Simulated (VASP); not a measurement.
# ZrO2 (l.b) (Fm-3m) in VASP: relaxation of cell and atoms with LDA

Aim: the relaxation of cell and atoms of ZrO2 (l.b) with LDA.

Everything below comes from runs of VASP 6.6.1. Logs are shortened: lines on timing, memory, paths and dates and some standing lists are left out, and cuts for length are marked.

## 1. The cell of the first run

It takes space group Fm-3m (No. 225, cubic). The conventional cell has a = 5.070 Å, b = 5.070 Å, c = 5.070 Å, α = 90.00°, β = 90.00°, γ = 90.00°. Zr (site symmetry m-3m) has 8 O at 2.20 Å within 2.9 Å. Within 2.9 Å of O (site symmetry -43m) lie 4 Zr at 2.20 Å and 6 O at 2.54 Å.

## 2. Relaxation of cell and atoms, LDA

INCAR

```
ALGO = Normal
EDIFF = 1E-7
EDIFFG = -0.002
ENCUT = 600
GGA_COMPAT = F
IBRION = 2
ISIF = 3
ISMEAR = 0
LASPH = T
LCHARG = F
LREAL = F
LWAVE = F
NELM = 120
NELMIN = 4
NSW = 100
PREC = Accurate
SIGMA = 0.02
```

KPOINTS

```
k-points
0
Gamma
  8 8 8
```

POSCAR

```
ZrO2
1.0
    0.0000000000      2.5350000000      2.5350000000
    2.5350000000      0.0000000000      2.5350000000
    2.5350000000      2.5350000000      0.0000000000
Zr O
1 2
Direct
    0.0000000000      0.0000000000      0.0000000000
    0.2500000000      0.2500000000      0.2500000000
    0.7500000000      0.7500000000      0.7500000000
```

Potentials or basis: VASP PAW LDA potentials, release 64 (Zr_sv, O).

Launch:

```bash
> cat potpaw_LDA.64/Zr_sv/POTCAR potpaw_LDA.64/O/POTCAR > POTCAR
> mpirun -np 1 vasp_std > vasp.out
```

OUTCAR:

```text
EDIFF = 1E-7
   EDIFFG = -0.002
   ENCUT = 600
   IBRION = 2
   ISIF = 3
   ISMEAR = 0
   LASPH = T
   LREAL = F
   NELM = 120
   NELMIN = 4
   NSW = 100
   PREC = Accurate

 ion  position               nearest neighbor table
   1  0.000  0.000  0.000-   3 2.20   3 2.20   3 2.20   2 2.20   3 2.20   2 2.20   2 2.20   2 2.20

   2  0.250  0.250  0.250-   1 2.20   1 2.20   1 2.20   1 2.20
   3  0.750  0.750  0.750-   1 2.20   1 2.20   1 2.20   1 2.20

  LATTYP: Found a face centered cubic cell.
 ALAT       =     5.0700000000

  Lattice vectors:

 A1 = (   0.0000000000,   2.5350000000,   2.5350000000)
 A2 = (   2.5350000000,   0.0000000000,   2.5350000000)
 A3 = (   2.5350000000,   2.5350000000,   0.0000000000)

Analysis of symmetry for initial positions (statically):
=====================================================================
 Subroutine PRICEL returns:
 Original cell was already a primitive cell.

 Routine SETGRP: Setting up the symmetry group for a
 face centered cubic supercell.

 Subroutine GETGRP returns: Found 48 space group operations
 (whereof 48 operations were pure point group operations)
 out of a pool of 48 trial point group operations.

The static configuration has the point symmetry O_h .

Analysis of symmetry for dynamics (positions and initial velocities):
=====================================================================
 Subroutine PRICEL returns:
 Original cell was already a primitive cell.

 Routine SETGRP: Setting up the symmetry group for a
 face centered cubic supercell.

 Subroutine GETGRP returns: Found 48 space group operations
 (whereof 48 operations were pure point group operations)
 out of a pool of 48 trial point group operations.

The dynamic configuration has the point symmetry O_h .

 Subroutine INISYM returns: Found 48 space group operations
 (whereof 48 operations are pure point group operations),
 and found     1 'primitive' translations

----------------------------------------------------------------------------------------

                                     Primitive cell

  volume of cell :      32.5810

  direct lattice vectors                    reciprocal lattice vectors
     0.000000000  2.535000000  2.535000000    -0.197238659  0.197238659  0.197238659
     2.535000000  0.000000000  2.535000000     0.197238659 -0.197238659  0.197238659
     2.535000000  2.535000000  0.000000000     0.197238659  0.197238659 -0.197238659

[... 97 lines left out ...]
   NUPDOWN=      -1.0000    fix difference up-down
   EMIN   =  10.00;   EMAX   =-10.00  energy-range for DOS
   EFERMI =   0.00;   METHOD = LEGACY
   ISMEAR =     0;   SIGMA  =   0.02  broadening in eV -4-tet -1-fermi 0-gaus
   EFERMI_NEDOS =   21; number of points for ismear=-14 and -15
   IALGO  =     38    algorithm
   IMIX   =      4    mixing-type and parameters
     AMIX     =   0.40;   BMIX     =  1.00
     AMIX_MAG =   1.60;   BMIX_MAG =  1.00
  volume/ion in A,a.u.               =      10.86        73.29
  Fermi-wavevector in a.u.,A,eV,Ry     =   1.478509  2.793977 29.742181  2.185989
  Thomas-Fermi vector in A             =   2.592781
   LORBIT       =      0    0 simple, 1 ext, 2 COOP (PROOUT), +10 PAW based schemes
   GGA     = CA    functional components
   LHFCALC =     F    Hartree Fock is set to
   AEXX    =    0.0000 exact exchange contribution
   IVDW    =     0    specifies the selected vdW correction
   LEPSILON=     F    determine dielectric tensor
   LRPA    =     F    only Hartree local field effects (RPA)
 conjugate gradient relaxation of ions
 non-spin polarized calculation
 Gauss-broadening in eV      SIGMA  =   0.02
  energy-cutoff  :      600.00
  volume of cell :       32.58
 maximum number of plane-waves:      1106
 NGX is ok and might be reduce to    30
   NGX = 15   NGY = 15   NGZ = 15

--------------------------------------- Ionic step        1  -------------------------------------------

 number of electron      23.9999996 magnetization

 Free energy of the ion-electron system (eV)
  ---------------------------------------------------
  ext. energy  EPLUGINS =         0.00000000
  ---------------------------------------------------
  free energy    TOTEN  =       -31.36000351 eV

  energy without entropy =      -31.36000351  energy(sigma->0) =      -31.36000351

------------------------ aborting loop because EDIFF is reached ----------------------------------------

  FORCE on cell =-STRESS in cart. coord.  units (eV):
  Direction    XX          YY          ZZ          XY          YZ          ZX
  --------------------------------------------------------------------------------------
  -------------------------------------------------------------------------------------
  Total       -1.2516490     -1.2516490     -1.2516490     -0.0000000      0.0000000      0.0000000
  in kB      -61.5501680    -61.5501680    -61.5501680     -0.0000000      0.0000000      0.0000000
  external PRESSURE =     -61.5501680 kB  Pullay stress =       0.0000000 kB
[... 172 lines left out ...]
--------------------------------------- Ionic step        6  -------------------------------------------

 number of electron      23.9999999 magnetization

 Free energy of the ion-electron system (eV)
  ---------------------------------------------------
  ext. energy  EPLUGINS =         0.00000000
  ---------------------------------------------------
  free energy    TOTEN  =       -31.37504947 eV

  energy without entropy =      -31.37504947  energy(sigma->0) =      -31.37504947

 E-fermi :   7.4783     XC(G=0): -12.4649

 val. band max:        7.3539779643   @ k =   0.5000   0.5000   0.0000
 cond. band min:      10.6790059420   @ k =   0.0000   0.0000   0.0000
 fundamental gap:      3.3250279777
 Fermi energy:         7.4783382540

 k-point     1 :       0.0000    0.0000    0.0000
  band No.  band energies     occupation
      1     -40.2190      2.00000
      2     -18.2099      2.00000
      3     -18.2099      2.00000
      4     -18.2099      2.00000
      5     -10.7436      2.00000
      6      -7.9387      2.00000
[... 433 lines left out ...]
      3     -18.5438      2.00000
      4     -18.3432      2.00000
      5      -9.2584      2.00000
      6      -8.5319      2.00000
[... 8 lines left out ...]
     15      13.8446      0.00000
     16      15.0021      0.00000

 [... further k-points ...]

------------------------ aborting loop because EDIFF is reached ----------------------------------------

  FORCE on cell =-STRESS in cart. coord.  units (eV):
  Direction    XX          YY          ZZ          XY          YZ          ZX
  --------------------------------------------------------------------------------------
  -------------------------------------------------------------------------------------
  Total       -0.0027279     -0.0027279     -0.0027279      0.0000000     -0.0000000     -0.0000000
  in kB       -0.1373912     -0.1373912     -0.1373912      0.0000000     -0.0000000     -0.0000000
  external PRESSURE =      -0.1373912 kB  Pullay stress =       0.0000000 kB
[... 18 lines left out ...]
  FREE ENERGIE OF THE ION-ELECTRON SYSTEM (eV)
  ---------------------------------------------------
  free  energy   TOTEN  =       -31.3750494683 eV

  energy  without entropy=      -31.3750494683  energy(sigma->0) =      -31.37504947

 reached required accuracy - stopping structural energy minimisation
```

Wall time 92 s (1 thread of Intel Xeon 6975P-C, shared host); peak memory 0.17 GiB.

What came out:

```
Free energy                            : -31.3750 eV
Relaxed volume                         : 10.60 Å³/atom
Relaxed cell                           : a = 3.557 Å, b = 3.557 Å, c = 3.557 Å, α = 60.00°, β = 60.00°, γ = 60.00°
Space group after relaxing (to 0.05 Å) : Fm-3m (No. 225)
Energy gained by relaxing              : 5.0 meV/atom
Ionic steps                            : 6
Pressure after relaxing                : 0.0 GPa
Band gap on the k mesh                 : 3.33 eV, indirect (least direct gap 3.78 eV)
```

Step by step:
| step | energy change (eV) | largest force (eV/Å) | pressure (GPa) | volume (Å³) |
| --- | --- | --- | --- | --- |
| 1 | 0.0000 | 0.0000 | -6.16 | 32.58 |
| 2 | 0.0229 | 0.0000 | 10.85 | 30.65 |
| 3 | -0.0150 | 0.0000 | -0.08 | 31.82 |
| 4 | -0.0150 | 0.0000 | 0.06 | 31.80 |
| 5 | -0.0150 | 0.0000 | -0.07 | 31.82 |
| 6 | -0.0150 | 0.0000 | -0.01 | 31.81 |

Final structure:
```xyz
3
Lattice="0.0000 2.5149 2.5149 2.5149 0.0000 2.5149 2.5149 2.5149 0.0000" Properties=species:S:1:pos:R:3 pbc="T T T"
Zr    2.5149    0.0000    2.5149
O     1.2574    1.2574    1.2574
O     3.7723    3.7723    3.7723
```

A k mesh can miss the band edges.
